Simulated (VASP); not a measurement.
# MnO2 (C2/m) in VASP: single point with PBE+D3(BJ)

Aim: the single point of MnO2 with PBE+D3(BJ).

Everything below comes from runs of VASP 6.6.1. Logs are shortened: lines on timing, memory, paths and dates and some standing lists are left out, and cuts for length are marked.

## Step 1: The cell of the first run

It takes space group C2/m (No. 12, monoclinic). Conventional cell: a = 5.166 Å, b = 8.516 Å, c = 5.197 Å, α = 90.00°, β = 110.68°, γ = 90.00°. Mn (site symmetry 2/m) has 6 O at 1.92 to 2.25 Å within 2.5 Å. Mn (site symmetry 2) has 6 O at 1.88 to 1.95 Å within 2.5 Å. O (site symmetry m) has 3 Mn at 1.88 to 2.25 Å and 1 O at 2.49 Å within 2.5 Å. Within 2.5 Å of O (site symmetry 1) lie 3 Mn at 1.92 to 1.95 Å.

## Step 2: Single point, PBE+D3(BJ), collinear spin

Contents of INCAR:

```
  PREC = Accurate
  ENCUT = 520
  EDIFF = 1E-7
  ISMEAR = 0
  SIGMA = 0.1
  LREAL = False
  LASPH = True
  NELM = 150
  ALGO = Normal
  ISIF = 2
  LWAVE = False
  LCHARG = True
  ISPIN = 2
  MAGMOM = 3.46 2.74 2.74 0.13 0 0 0 0 0.13
  LORBIT = 11
  LMAXMIX = 4
  GGA = PE
  IVDW = 12
  LELF = True
  LVHAR = True
  NBANDS = 52
```

Contents of KPOINTS:

```
Automatic mesh
0
Gamma
  4 4 4
```

Contents of POSCAR:

```
MnO2
1.0
    2.5828603165     -4.2580213335     -0.0102624880
    2.5828603165      4.2580213335     -0.0102624880
   -1.8161368425      0.0000000000      4.8697628481
Mn O
3 6
Direct
    0.0000000000      0.0000000000      0.0000000000
    0.3345324902      0.6654675098      0.0000000000
    0.6654675098      0.3345324902      0.0000000000
    0.6978116884      0.6978116884      0.2225932211
    0.5917953875      0.9204518493      0.8044929963
    0.9204518493      0.5917953875      0.8044929963
    0.0795481507      0.4082046125      0.1955070037
    0.4082046125      0.0795481507      0.1955070037
    0.3021883116      0.3021883116      0.7774067789
```

Potentials or basis: VASP PAW PBE potentials, release 64 (Mn_pv, O).

Run with:

```console
> cat potpaw_PBE.64/Mn_pv/POTCAR potpaw_PBE.64/O/POTCAR > POTCAR
> mpirun -np 1 vasp_std > vasp.out
```

OUTCAR:

```text
PREC = Accurate
   ENCUT = 520
   EDIFF = 1E-7
   ISMEAR = 0
   LREAL = False
   LASPH = True
   NELM = 150
   ISIF = 2
   ISPIN = 2
   LORBIT = 11
   GGA = PE
   IVDW = 12
 IVDW          = 12

 ion  position               nearest neighbor table
   1  0.000  0.000  0.000-   5 1.92   6 1.92   7 1.92   8 1.92   4 2.25   9 2.25   2 2.85   3 2.85
                             3 2.94   2 2.94   3 2.94   2 2.94
   2  0.335  0.665  0.000-   4 1.88   9 1.88   7 1.93   5 1.93   8 1.95   6 1.95   3 2.82   1 2.85
                             1 2.94   1 2.94   3 2.96   3 2.96
   3  0.665  0.335  0.000-   4 1.88   9 1.88   8 1.93   6 1.93   5 1.95   7 1.95   2 2.82   1 2.85
                             1 2.94   1 2.94   2 2.96   2 2.96
   4  0.698  0.698  0.223-   2 1.88   3 1.88   1 2.25
   5  0.592  0.920  0.804-   1 1.92   2 1.93   3 1.95
   6  0.920  0.592  0.804-   1 1.92   3 1.93   2 1.95
   7  0.080  0.408  0.196-   1 1.92   2 1.93   3 1.95
   8  0.408  0.080  0.196-   1 1.92   3 1.93   2 1.95
   9  0.302  0.302  0.777-   2 1.88   3 1.88   1 2.25

  LATTYP: Found a base centered monoclinic cell.
 ALAT       =     5.1657614088
 B/A-ratio  =     1.6485551680
 C/A-ratio  =     1.0061242332
 COS(beta)  =    -0.3531519990

  Lattice vectors:

 A1 = (   2.5828603165,  -4.2580213335,  -0.0102624880)
 A2 = (   2.5828603165,   4.2580213335,  -0.0102624880)
 A3 = (  -1.8161368425,   0.0000000000,   4.8697628481)

Analysis of symmetry for initial positions (statically):
=====================================================================
 Subroutine PRICEL returns:
 Original cell was already a primitive cell.

 Routine SETGRP: Setting up the symmetry group for a
 base centered monoclinic supercell.

 Subroutine GETGRP returns: Found  4 space group operations
 (whereof  4 operations were pure point group operations)
 out of a pool of  4 trial point group operations.

The static configuration has the point symmetry C_2h.

Analysis of symmetry for dynamics (positions and initial velocities):
=====================================================================
 Subroutine PRICEL returns:
 Original cell was already a primitive cell.

 Routine SETGRP: Setting up the symmetry group for a
 base centered monoclinic supercell.

 Subroutine GETGRP returns: Found  4 space group operations
 (whereof  4 operations were pure point group operations)
 out of a pool of  4 trial point group operations.

The dynamic configuration has the point symmetry C_2h.

Analysis of structural, dynamic, and magnetic symmetry:
=====================================================================
 Subroutine PRICEL returns:
 Original cell was already a primitive cell.

 Routine SETGRP: Setting up the symmetry group for a
 base centered monoclinic supercell.

 Subroutine GETGRP returns: Found  4 space group operations
 (whereof  4 operations were pure point group operations)
 out of a pool of  4 trial point group operations.

The overall configuration has the point symmetry C_2h.

 Subroutine INISYM returns: Found  4 space group operations
 (whereof  4 operations are pure point group operations),
 and found     1 'primitive' translations

----------------------------------------------------------------------------------------

                                     Primitive cell

  volume of cell :     106.9554

  direct lattice vectors                    reciprocal lattice vectors
     2.582860317 -4.258021334 -0.010262488     0.193871113 -0.117425433  0.072302591
     2.582860317  4.258021334 -0.010262488     0.193871113  0.117425433  0.072302591
    -1.816136842  0.000000000  4.869762848     0.000817124  0.000000000  0.205653548

  length of vectors
     4.980162488  4.980162488  5.197397736     0.237912601  0.237912601  0.205655172

  position of ions in fractional coordinates (direct lattice)
     0.000000000  0.000000000  0.000000000
     0.334532490  0.665467510  1.000000000
     0.665467510  0.334532490  1.000000000
     0.697811688  0.697811688  0.222593221
     0.591795387  0.920451849  0.804492996
     0.920451849  0.591795387  0.804492996
     0.079548151  0.408204613  0.195507004
     0.408204613  0.079548151  0.195507004
     0.302188312  0.302188312  0.777406779

  ion indices of the primitive-cell ions
   primitive index   ion index
                 1           1
[... 71 lines left out ...]
   ISTART =      0    job   : 0-new  1-cont  2-samecut
   ICHARG =      2    charge: 1-file 2-atom 10-const
   ISPIN  =      2    spin polarized calculation?
   LNONCOLLINEAR =      F non collinear calculations
   LSORBIT =      F    spin-orbit coupling
   LASPH  =      T    aspherical Exc in radial PAW
   ENCUT  =  520.0 eV  38.22 Ry    6.18 a.u.   9.26  9.26  9.66*2*pi/ulx,y,z
   NELM   =    150;   NELMIN=  2; NELMDL= -5     # of ELM steps
   EDIFF  = 0.1E-06   stopping-criterion for ELM
   LREAL  =      F    real-space projection
   EDIFFG = 0.1E-05   stopping-criterion for IOM
   NSW    =      0    number of steps for IOM
   IBRION =     -1    ionic relax: 0-MD 1-quasi-New 2-CG
   NFREE  =      0    steps in history (QN), initial steepest desc. (CG)
   ISIF   =      2    stress and relaxation
   ISYM   =      2    0-nonsym 1-usesym 2-fastsym
   POTIM  = 0.5000    time-step for ionic-motion
   TEBEG  =    0.0;   TEEND  =   0.0 temperature during run
   PSTRESS=    0.0 pullay stress
   NELECT =      75.0000    total number of electrons
   NUPDOWN=      -1.0000    fix difference up-down
   EMIN   =  10.00;   EMAX   =-10.00  energy-range for DOS
   EFERMI =   0.00;   METHOD = LEGACY
   ISMEAR =     0;   SIGMA  =   0.10  broadening in eV -4-tet -1-fermi 0-gaus
   EFERMI_NEDOS =   21; number of points for ismear=-14 and -15
   IALGO  =     38    algorithm
   IMIX   =      4    mixing-type and parameters
     AMIX     =   0.40;   BMIX     =  1.00
     AMIX_MAG =   1.60;   BMIX_MAG =  1.00
  volume/ion in A,a.u.               =      11.88        80.20
  Fermi-wavevector in a.u.,A,eV,Ry     =   1.454435  2.748484 28.781520  2.115382
  Thomas-Fermi vector in A             =   2.571586
   LORBIT       =     11    0 simple, 1 ext, 2 COOP (PROOUT), +10 PAW based schemes
   GGA     = PE    functional components
   LHFCALC =     F    Hartree Fock is set to
   AEXX    =    0.0000 exact exchange contribution
   IVDW    =    12    specifies the selected vdW correction
   LEPSILON=     F    determine dielectric tensor
   LRPA    =     F    only Hartree local field effects (RPA)
 spin polarized calculation
 Gauss-broadening in eV      SIGMA  =   0.10
  energy-cutoff  :      520.00
  volume of cell :      106.96
 maximum number of plane-waves:      2900
 NGX is ok and might be reduce to    40
   NGX = 19   NGY = 19   NGZ = 19

 number of electron      74.9999998 magnetization       9.0001077

 Free energy of the ion-electron system (eV)
  ---------------------------------------------------
  ext. energy  EPLUGINS =         0.00000000
  ---------------------------------------------------
  free energy    TOTEN  =       -70.63413204 eV

  energy without entropy =      -70.63413196  energy(sigma->0) =      -70.63413200

 E-fermi :   2.5414     XC(G=0): -10.2776

 val. band max:        2.2116448530   @ k =  -0.2500   0.2500   0.5000
 cond. band min:       2.8632416468   @ k =   0.2500   0.2500   0.5000
 fundamental gap:      0.6515967939
 Fermi energy:         2.5413908506

 spin component 1

 k-point     1 :       0.0000    0.0000    0.0000
  band No.  band energies     occupation
      1     -48.2281      1.00000
      2     -48.1520      1.00000
      3     -48.1008      1.00000
      4     -48.0288      1.00000
      5     -48.0113      1.00000
      6     -47.9566      1.00000
[... 1237 lines left out ...]
     48       4.9763      0.00000
     49      12.2112      0.00000
 Fermi energy:         2.5413908506

 spin component 2

 k-point     1 :       0.0000    0.0000    0.0000
  band No.  band energies     occupation
      1     -45.0040      1.00000
      2     -44.9783      1.00000
      3     -44.9318      1.00000
      4     -44.9298      1.00000
      5     -44.8689      1.00000
      6     -44.8446      1.00000
[... 1237 lines left out ...]
     48       6.2940      0.00000
     49      12.5477      0.00000
 [bands above 49 left out]

------------------------ aborting loop because EDIFF is reached ----------------------------------------

 Edisp (eV)   -1.09320

 E8    (eV) :    -0.3847

  FORCE on cell =-STRESS in cart. coord.  units (eV):
  Direction    XX          YY          ZZ          XY          YZ          ZX
  --------------------------------------------------------------------------------------
  -------------------------------------------------------------------------------------
  Total      -6.50283    -0.79315    -4.45768     0.00000     0.00000     2.16550
  in kB     -97.41148   -11.88125   -66.77540     0.00000     0.00000    32.43891
  external pressure =      -58.69 kB  Pullay stress =        0.00 kB

 VOLUME and BASIS-vectors are now :
 -----------------------------------------------------------------------------
  energy-cutoff  :      520.00
  volume of cell :      106.96
      direct lattice vectors                 reciprocal lattice vectors
     2.582860317 -4.258021334 -0.010262488     0.193871113 -0.117425433  0.072302591
     2.582860317  4.258021334 -0.010262488     0.193871113  0.117425433  0.072302591
    -1.816136842  0.000000000  4.869762848     0.000817124  0.000000000  0.205653548

 POSITION                                       TOTAL-FORCE (eV/Angst)
 -----------------------------------------------------------------------------------
      0.00000      0.00000      0.00000         0.000000      0.000000      0.000000
      2.58286      1.40913     -0.01026         0.000000      0.273242      0.000000
      2.58286     -1.40913     -0.01026         0.000000     -0.273242      0.000000
      3.20044      0.00000      1.06965         1.961790      0.000000     -0.825851
      2.44485      1.39943      3.90217         0.540596     -0.127434      0.523240
      2.44485     -1.39943      3.90217         0.540596      0.127434      0.523240
      0.90473      1.39943      0.94707        -0.540596     -0.127434     -0.523240
      0.90473     -1.39943      0.94707        -0.540596      0.127434     -0.523240
      0.14914      0.00000      3.77958        -1.961790      0.000000      0.825851
 -----------------------------------------------------------------------------------
    total drift:                                0.000000      0.000000     -0.000000

  FREE ENERGIE OF THE ION-ELECTRON SYSTEM (eV)
  ---------------------------------------------------
  free  energy   TOTEN  =       -71.7273278769 eV

  energy  without entropy=      -71.7273278059  energy(sigma->0) =      -71.72732784

 total charge

# of ion       s       p       d       tot
------------------------------------------
    1        0.305   6.366   4.843  11.514
    2        0.346   6.445   4.897  11.689
    3        0.346   6.445   4.897  11.689
    4        1.590   3.340   0.000   4.930
    5        1.581   3.392   0.000   4.973
    6        1.581   3.392   0.000   4.973
    7        1.581   3.392   0.000   4.973
    8        1.581   3.392   0.000   4.973
    9        1.590   3.340   0.000   4.930
--------------------------------------------------
tot         10.503  39.502  14.638  64.642

 magnetization (x)

# of ion       s       p       d       tot
------------------------------------------
    1        0.035   0.034   2.948   3.017
    2        0.028   0.038   2.761   2.827
    3        0.028   0.038   2.761   2.827
    4        0.004  -0.039   0.000  -0.035
    5        0.003   0.037   0.000   0.040
    6        0.003   0.037   0.000   0.040
    7        0.003   0.037   0.000   0.040
    8        0.003   0.037   0.000   0.040
    9        0.004  -0.039   0.000  -0.035
--------------------------------------------------
tot          0.112   0.177   8.470   8.760
```

It took 6.3 min on 1 thread of AMD EPYC 7R43 (Zen 3), shared host; peak memory 0.38 GiB.

Results:

```
Free energy                                           : -71.7273 eV
Pressure                                              : -5.9 GPa
Largest force                                         : 2.129 eV/Å
Band gap on the k mesh                                : 0.65 eV, indirect (least direct gap 0.81 eV)
Net moment                                            : 9.00 μB per cell
Site moments                                          : Mn +3.02, +2.83; O -0.04, +0.04 μB
Valence electrons inside the program's atomic spheres : Mn 11.51, 11.69; O 4.93, 4.97
Dispersion energy per atom                            : -0.121 eV
```

Forces in eV/Å, atoms in the order of the input:
```
Mn   0.000  0.000  0.000
Mn   0.000  0.273  0.000
Mn   0.000 -0.273  0.000
O    1.962  0.000 -0.826
O    0.541 -0.127  0.523
O    0.541  0.127  0.523
O   -0.541 -0.127 -0.523
O   -0.541  0.127 -0.523
O   -1.962  0.000  0.826
```

Stress tensor (GPa, compression positive):
```
-9.74  0.00  3.24
 0.00 -1.19  0.00
 3.24  0.00 -6.68
```

Caveat: forces of over 1 eV/Å act on the atoms, so gaps and moduli don't describe the material at rest. A k mesh can miss the band edges.
